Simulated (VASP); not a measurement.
# In2O3 in VASP: a series of runs

Runs on In2O3. Level: PBE. Tasks: single point.

Program: VASP 6.6.1. These are calculated values, not measurements. Logs are shortened: lines on timing, memory, paths and dates and some standing lists are left out, and cuts for length are marked.

### 1 The cell of the first run

Symmetry: R-3c, No. 167, trigonal system. Conventional cell: a = 5.576 Å, b = 5.576 Å, c = 14.754 Å, α = 90.00°, β = 90.00°, γ = 120.00°. Within 2.9 Å of In (site symmetry 3) lie 6 O at 2.16 to 2.29 Å. Within 3.0 Å of O (site symmetry 2) lie 4 In at 2.16 to 2.29 Å and 4 O at 2.86 to 2.98 Å.

### 2 Single point, PBE

File INCAR:

```
ALGO     = Normal         # electronic algorithm
EDIFF    = 1E-6           # SCF threshold, eV
ENCUT    = 520            # plane-wave cutoff, eV
GGA      = PE             # functional
ISIF     = 2              # what is computed and relaxed
ISMEAR   = 0              # smearing method
LASPH    = T              # aspherical terms in the spheres
LCHARG   = F              # write CHGCAR
LREAL    = F              # projectors in reciprocal space
LWAVE    = F              # write WAVECAR
NBANDS   = 55             # bands
NELM     = 80             # most SCF steps
PREC     = Accurate       # precision mode
SIGMA    = 0.02           # smearing width, eV
```

File KPOINTS:

```
k-points
0
Gamma
  6 6 6
```

File POSCAR:

```
In2O3
1.0
    2.7882025109      1.6097694702      4.9178685913
   -2.7882025109      1.6097694702      4.9178685913
    0.0000000000     -3.2195389405      4.9178685913
In O
4 6
Direct
    0.8572518487      0.8572518487      0.8572518487
    0.6427481513      0.6427481513      0.6427481513
    0.1427481513      0.1427481513      0.1427481513
    0.3572518487      0.3572518487      0.3572518487
    0.0466234037      0.4533765963      0.7500000000
    0.7500000000      0.0466234037      0.4533765963
    0.4533765963      0.7500000000      0.0466234037
    0.9533765963      0.5466234037      0.2500000000
    0.2500000000      0.9533765963      0.5466234037
    0.5466234037      0.2500000000      0.9533765963
```

Potentials or basis: VASP PAW PBE potentials, release 64 (In_d, O).

On the command line:

```console
> cat potpaw_PBE.64/In_d/POTCAR potpaw_PBE.64/O/POTCAR > POTCAR
> mpirun -np 1 vasp_std > vasp.out
```

OUTCAR:

```text
EDIFF = 1E-6
   ENCUT = 520
   GGA = PE
   ISIF = 2
   ISMEAR = 0
   LASPH = T
   LREAL = F
   NELM = 80
   PREC = Accurate

 ion  position               nearest neighbor table
   1  0.857  0.857  0.857-  10 2.16   9 2.16   8 2.16   7 2.29   5 2.29   6 2.29   2 3.16   3 3.30
                             3 3.30   3 3.30   2 3.67   2 3.67   2 3.67
   2  0.643  0.643  0.643-   9 2.16  10 2.16   8 2.16   6 2.29   5 2.29   7 2.29   1 3.16   4 3.30
                             4 3.30   4 3.30   1 3.67   1 3.67   1 3.67
   3  0.143  0.143  0.143-   7 2.16   6 2.16   5 2.16  10 2.29   8 2.29   9 2.29   4 3.16   1 3.30
                             1 3.30   1 3.30   4 3.67   4 3.67   4 3.67
   4  0.357  0.357  0.357-   6 2.16   7 2.16   5 2.16   9 2.29   8 2.29  10 2.29   3 3.16   2 3.30
                             2 3.30   2 3.30   3 3.67   3 3.67   3 3.67
   5  0.047  0.453  0.750-   3 2.16   4 2.16   1 2.29   2 2.29
   6  0.750  0.047  0.453-   4 2.16   3 2.16   2 2.29   1 2.29
   7  0.453  0.750  0.047-   3 2.16   4 2.16   1 2.29   2 2.29
   8  0.953  0.547  0.250-   1 2.16   2 2.16   3 2.29   4 2.29
   9  0.250  0.953  0.547-   2 2.16   1 2.16   4 2.29   3 2.29
  10  0.547  0.250  0.953-   1 2.16   2 2.16   3 2.29   4 2.29

  LATTYP: Found a trigonal (rhomboedric) cell.
 ALAT       =     5.8779981686
 COS(alpha) =     0.5499925220

  Lattice vectors:

 A1 = (   2.7882025109,   1.6097694702,   4.9178685913)
 A2 = (  -2.7882025109,   1.6097694702,   4.9178685913)
 A3 = (   0.0000000000,  -3.2195389405,   4.9178685913)

Analysis of symmetry for initial positions (statically):
=====================================================================
 Subroutine PRICEL returns:
 Original cell was already a primitive cell.

 Routine SETGRP: Setting up the symmetry group for a
 trigonal (rhombohedral) supercell.

 Subroutine GETGRP returns: Found 12 space group operations
 (whereof  6 operations were pure point group operations)
 out of a pool of 12 trial point group operations.

The static configuration has the point symmetry S_6 .
 The point group associated with its full space group is D_3d.

Analysis of symmetry for dynamics (positions and initial velocities):
=====================================================================
 Subroutine PRICEL returns:
 Original cell was already a primitive cell.

 Routine SETGRP: Setting up the symmetry group for a
 trigonal (rhombohedral) supercell.

 Subroutine GETGRP returns: Found 12 space group operations
 (whereof  6 operations were pure point group operations)
 out of a pool of 12 trial point group operations.

The dynamic configuration has the point symmetry S_6 .
 The point group associated with its full space group is D_3d.

 Subroutine INISYM returns: Found 12 space group operations
 (whereof  6 operations are pure point group operations),
 and found     1 'primitive' translations

----------------------------------------------------------------------------------------

                                     Primitive cell

  volume of cell :     132.4391

  direct lattice vectors                    reciprocal lattice vectors
     2.788202511  1.609769470  4.917868591     0.179327003  0.103534493  0.067780041
    -2.788202511  1.609769470  4.917868591    -0.179327003  0.103534493  0.067780041
     0.000000000 -3.219538941  4.917868591     0.000000000 -0.207068987  0.067780041

  length of vectors
     5.877998169  5.877998169  5.877998169     0.217880011  0.217880011  0.217880011

  position of ions in fractional coordinates (direct lattice)
     0.857251849  0.857251849  0.857251849
     0.642748151  0.642748151  0.642748151
     0.142748151  0.142748151  0.142748151
     0.357251849  0.357251849  0.357251849
     0.046623404  0.453376596  0.750000000
     0.750000000  0.046623404  0.453376596
     0.453376596  0.750000000  0.046623404
     0.953376596  0.546623404  0.250000000
     0.250000000  0.953376596  0.546623404
     0.546623404  0.250000000  0.953376596

  ion indices of the primitive-cell ions
   primitive index   ion index
                 1           1
                 2           2
                 3           3
                 4           4
                 5           5
                 6           6
                 7           7
                 8           8
                 9           9
                10          10

----------------------------------------------------------------------------------------

 KPOINTS: k-points

Automatic generation of k-mesh.
 Grid dimensions read from file:
 generate k-points for:    6    6    6

 Generating k-lattice:

  Cartesian coordinates                     Fractional coordinates (reciprocal lattice)
     0.029887834  0.017255749  0.011296673     0.166666667 -0.000000000 -0.000000000
    -0.029887834  0.017255749  0.011296673    -0.000000000  0.166666667 -0.000000000
     0.000000000 -0.034511498  0.011296673     0.000000000  0.000000000  0.166666667

  Length of vectors
     0.036313335  0.036313335  0.036313335

  Shift w.r.t. Gamma in fractional coordinates (k-lattice)
     0.000000000  0.000000000  0.000000000

 Subroutine IBZKPT returns following result:
 ===========================================

 Found     32 irreducible k-points:

 Following reciprocal coordinates:
            Coordinates               Weight
  0.000000  0.000000  0.000000      1.000000
  0.166667 -0.000000 -0.000000      6.000000
  0.333333  0.000000 -0.000000      6.000000
  0.500000  0.000000 -0.000000      3.000000
  0.166667  0.166667 -0.000000      6.000000
  0.333333  0.166667 -0.000000     12.000000
[... 16 lines left out ...]
  0.500000  0.500000  0.166667      6.000000
 -0.333333  0.500000  0.166667     12.000000
 [... further k-points ...]
   k-points           NKPTS =     32   k-points in BZ     NKDIM =     32   number of bands    NBANDS=     55
   number of dos      NEDOS =    301   number of ions     NIONS =     10
   total plane-waves  NPLWV = 110592
   dimension x,y,z NGX =    48 NGY =   48 NGZ =   48
   dimension x,y,z NGXF=    96 NGYF=   96 NGZF=   96
   ions per type =               4   6
   NGX,Y,Z   is equivalent  to a cutoff of  13.58, 13.58, 13.58 a.u.
   NGXF,Y,Z  is equivalent  to a cutoff of  27.15, 27.15, 27.15 a.u.
 SYSTEM =  unknown system
   PREC   = accura    normal or accurate (medium, high low for compatibility)
   ISTART =      0    job   : 0-new  1-cont  2-samecut
   ICHARG =      2    charge: 1-file 2-atom 10-const
   ISPIN  =      1    spin polarized calculation?
   LNONCOLLINEAR =      F non collinear calculations
   LSORBIT =      F    spin-orbit coupling
   LASPH  =      T    aspherical Exc in radial PAW
   ENCUT  =  520.0 eV  38.22 Ry    6.18 a.u.  10.93 10.93 10.93*2*pi/ulx,y,z
   NELM   =     80;   NELMIN=  2; NELMDL= -5     # of ELM steps
   EDIFF  = 0.1E-05   stopping-criterion for ELM
   LREAL  =      F    real-space projection
   EDIFFG = 0.1E-04   stopping-criterion for IOM
   NSW    =      0    number of steps for IOM
   IBRION =     -1    ionic relax: 0-MD 1-quasi-New 2-CG
   NFREE  =      0    steps in history (QN), initial steepest desc. (CG)
   ISIF   =      2    stress and relaxation
   ISYM   =      2    0-nonsym 1-usesym 2-fastsym
   POTIM  = 0.5000    time-step for ionic-motion
   TEBEG  =    0.0;   TEEND  =   0.0 temperature during run
   PSTRESS=    0.0 pullay stress
   NELECT =      88.0000    total number of electrons
   NUPDOWN=      -1.0000    fix difference up-down
   EMIN   =  10.00;   EMAX   =-10.00  energy-range for DOS
   EFERMI =   0.00;   METHOD = LEGACY
   ISMEAR =     0;   SIGMA  =   0.02  broadening in eV -4-tet -1-fermi 0-gaus
   EFERMI_NEDOS =   21; number of points for ismear=-14 and -15
   IALGO  =     38    algorithm
   IMIX   =      4    mixing-type and parameters
     AMIX     =   0.40;   BMIX     =  1.00
     AMIX_MAG =   1.60;   BMIX_MAG =  1.00
  volume/ion in A,a.u.               =      13.24        89.37
  Fermi-wavevector in a.u.,A,eV,Ry     =   1.428555  2.699578 27.766357  2.040770
  Thomas-Fermi vector in A             =   2.548604
   LORBIT       =      0    0 simple, 1 ext, 2 COOP (PROOUT), +10 PAW based schemes
   GGA     = PE    functional components
   LHFCALC =     F    Hartree Fock is set to
   AEXX    =    0.0000 exact exchange contribution
   IVDW    =     0    specifies the selected vdW correction
   LEPSILON=     F    determine dielectric tensor
   LRPA    =     F    only Hartree local field effects (RPA)
 non-spin polarized calculation
 Gauss-broadening in eV      SIGMA  =   0.02
  energy-cutoff  :      520.00
  volume of cell :      132.44
 maximum number of plane-waves:      3589
 NGX is ok and might be reduce to    48
   NGX = 21   NGY = 21   NGZ = 21

 number of electron      88.0000007 magnetization

 Free energy of the ion-electron system (eV)
  ---------------------------------------------------
  ext. energy  EPLUGINS =         0.00000000
  ---------------------------------------------------
  free energy    TOTEN  =       -55.47552214 eV

  energy without entropy =      -55.47552214  energy(sigma->0) =      -55.47552214

 E-fermi :   5.1952     XC(G=0): -10.9756

 val. band max:        5.0602381952   @ k =  -0.1667   0.1667   0.0000
 cond. band min:       6.0190301679   @ k =   0.0000   0.0000   0.0000
 fundamental gap:      0.9587919728
 Fermi energy:         5.1951838219

 k-point     1 :       0.0000    0.0000    0.0000
  band No.  band energies     occupation
      1     -12.2833      2.00000
      2     -11.4827      2.00000
      3     -11.4827      2.00000
      4     -11.2870      2.00000
      5     -11.2870      2.00000
      6     -11.2057      2.00000
[... 47 lines left out ...]
     54      14.7037      0.00000
[... 1333 lines left out ...]
     54      15.4059      0.00000
     55      16.0103      0.00000

 [... further k-points ...]

------------------------ aborting loop because EDIFF is reached ----------------------------------------

  FORCE on cell =-STRESS in cart. coord.  units (eV):
  Direction    XX          YY          ZZ          XY          YZ          ZX
  --------------------------------------------------------------------------------------
  -------------------------------------------------------------------------------------
  Total        0.3421286      0.3421286      0.2346293      0.0000000     -0.0000000      0.0000000
  in kB        4.1388894      4.1388894      2.8384200      0.0000000     -0.0000000      0.0000000
  external PRESSURE =       3.7053996 kB  Pullay stress =       0.0000000 kB

 VOLUME and BASIS-vectors are now :
 -----------------------------------------------------------------------------
  energy-cutoff  :      520.00
  volume of cell :      132.44
      direct lattice vectors                 reciprocal lattice vectors
     2.788202511  1.609769470  4.917868591     0.179327003  0.103534493  0.067780041
    -2.788202511  1.609769470  4.917868591    -0.179327003  0.103534493  0.067780041
     0.000000000 -3.219538941  4.917868591     0.000000000 -0.207068987  0.067780041

 POSITION                                       TOTAL-FORCE (eV/Angst)
 -----------------------------------------------------------------------------------
      0.00000     -0.00000     12.64756        -0.000000      0.000000     -0.019539
      0.00000     -0.00000      9.48285        -0.000000     -0.000000      0.019539
      0.00000     -0.00000      2.10605        -0.000000     -0.000000      0.019539
      0.00000     -0.00000      5.27075        -0.000000      0.000000     -0.019539
     -1.13411     -1.60977      6.14734        -0.017560      0.000000      0.000000
      1.96116     -0.17728      6.14734         0.008780     -0.015207      0.000000
     -0.82705      1.78705      6.14734         0.008780      0.015207      0.000000
      1.13411      1.60977      8.60627         0.017560      0.000000      0.000000
     -1.96116      0.17728      8.60627        -0.008780      0.015207      0.000000
      0.82705     -1.78705      8.60627        -0.008780     -0.015207      0.000000
 -----------------------------------------------------------------------------------
    total drift:                               -0.000000      0.000000      0.000000

  FREE ENERGIE OF THE ION-ELECTRON SYSTEM (eV)
  ---------------------------------------------------
  free  energy   TOTEN  =       -55.4755221447 eV

  energy  without entropy=      -55.4755221447  energy(sigma->0) =      -55.47552214
```

Wall time 8.4 min (1 thread of Intel Xeon 8259CL, shared host); peak memory 0.4 GiB.

What came out:

```
Free energy            : -55.4755 eV
Pressure               : 0.4 GPa
Largest force          : 0.020 eV/Å
Band gap on the k mesh : 0.96 eV (least direct gap 1.04 eV)
```

Forces in eV/Å, atoms in the order of the input:
```
In   0.000  0.000 -0.020
In   0.000  0.000  0.020
In   0.000  0.000  0.020
In   0.000  0.000 -0.020
O   -0.018  0.000  0.000
O    0.009 -0.015  0.000
O    0.009  0.015  0.000
O    0.018  0.000  0.000
O   -0.009  0.015  0.000
O   -0.009 -0.015  0.000
```

Levels at points of the mesh, in eV from the valence-band top:
| k point | band 41 | band 42 | band 43 | band 44 | band 45 | band 46 | band 47 | band 48 |
| --- | --- | --- | --- | --- | --- | --- | --- | --- |
| (0.00, 0.00, 0.00) | -0.24 | -0.24 | -0.08 | -0.08 | 0.96 | 5.32 | 5.85 | 6.94 |
| (0.50, 0.00, 0.00) | -0.72 | -0.72 | -0.06 | -0.06 | 4.62 | 4.62 | 5.54 | 5.54 |
| (0.50, 0.50, 0.00) | -0.52 | -0.35 | -0.10 | -0.05 | 4.81 | 5.18 | 6.05 | 6.21 |
| (0.50, 0.50, 0.50) | -0.19 | -0.19 | -0.19 | -0.19 | 4.10 | 4.10 | 6.72 | 6.72 |

Caveat: spin-orbit coupling is left out, which moves the levels of the heavy elements. A k mesh can miss the band edges.

### 3 Single point, PBE

File INCAR:

```
SYSTEM = In2O3
PREC = Accurate
ENCUT = 520
EDIFF = 1E-7
ISMEAR = 0
SIGMA = 0.1
LREAL = .False.
LASPH = .True.
NELM = 60
ALGO = Normal
ISIF = 2
LWAVE = .False.
LCHARG = .True.
GGA = PE
LELF = .True.
LVHAR = .True.
NBANDS = 55
```

File KPOINTS:

```
regular mesh
0
Gamma
  4 4 4
  0 0 0
```

File POSCAR:

```
In2O3
1.0
   -2.7922749007      4.8355060178     -0.0056578851
   -5.5723485840      0.0069935729     -0.0078514805
   -2.7812565806      1.6124231430      4.9123637001
In O
4 6
Direct
    0.1427343985      0.1424134770      0.5718127269
    0.3571173693      0.3575312719      0.9282122079
    0.8572576209      0.8575840912      0.4281974513
    0.6428774910      0.6424655386      0.0717986528
    0.2497392790      0.9535229188      0.2499197685
    0.5463211051      0.2501461731      0.2501280537
    0.9534378869      0.5465033878      0.2499408452
    0.7502568125      0.0464808422      0.7500782950
    0.4536865597      0.7498513686      0.7498636871
    0.0465714770      0.4535009310      0.7500483115
```

Potentials or basis: VASP PAW PBE potentials, release 64 (In_d, O).

On the command line:

```console
> cat potpaw_PBE.64/In_d/POTCAR potpaw_PBE.64/O/POTCAR > POTCAR
> mpirun -np 1 vasp_std > vasp.out
```

It took 6.8 min on 1 thread of Intel Xeon 8259CL, shared host; peak memory 0.38 GiB.

It converged, with:

```yaml
Free_energy: -55.4722 eV
Pressure: 0.4 GPa
Largest_force: 0.020 eV/Å
Band_gap_on_the_k_mesh: 0.97 eV (least direct gap 1.03 eV)
```

Forces on the atoms (eV/Å):
```
In   0.001 -0.001 -0.020
In  -0.001  0.000  0.019
In  -0.001  0.001  0.019
In   0.001  0.001 -0.019
O   -0.013  0.000  0.000
O    0.007 -0.011  0.000
O    0.007  0.010  0.000
O    0.013  0.000  0.000
O   -0.007  0.011  0.000
O   -0.007 -0.011  0.000
```

Stress tensor (GPa, compression positive):
```
 0.53  0.14 -0.14
 0.14  0.35  0.05
-0.14  0.05  0.32
```

Levels at points of the mesh, in eV from the valence-band top:
| k point | band 41 | band 42 | band 43 | band 44 | band 45 | band 46 | band 47 | band 48 |
| --- | --- | --- | --- | --- | --- | --- | --- | --- |
| (0.00, 0.00, 0.00) | -0.24 | -0.24 | -0.08 | -0.07 | 0.97 | 5.32 | 5.86 | 6.95 |
| (0.50, 0.00, 0.00) | -0.72 | -0.71 | -0.06 | -0.05 | 4.63 | 4.63 | 5.54 | 5.55 |
| (0.00, 0.50, 0.00) | -0.72 | -0.71 | -0.06 | -0.06 | 4.63 | 4.63 | 5.55 | 5.56 |
| (0.50, 0.50, 0.00) | -0.52 | -0.34 | -0.09 | -0.04 | 4.81 | 5.18 | 6.06 | 6.21 |
| (0.00, 0.00, 0.50) | -0.19 | -0.19 | -0.18 | -0.18 | 4.10 | 4.10 | 6.73 | 6.73 |
| (0.50, 0.00, 0.50) | -0.52 | -0.34 | -0.09 | -0.04 | 4.81 | 5.19 | 6.06 | 6.21 |
| (0.00, 0.50, 0.50) | -0.52 | -0.34 | -0.10 | -0.03 | 4.81 | 5.19 | 6.06 | 6.22 |
| (0.50, 0.50, 0.50) | -0.71 | -0.71 | -0.06 | -0.06 | 4.63 | 4.63 | 5.55 | 5.55 |

Caveat: spin-orbit coupling is left out, which moves the levels of the heavy elements. A k mesh can miss the band edges.
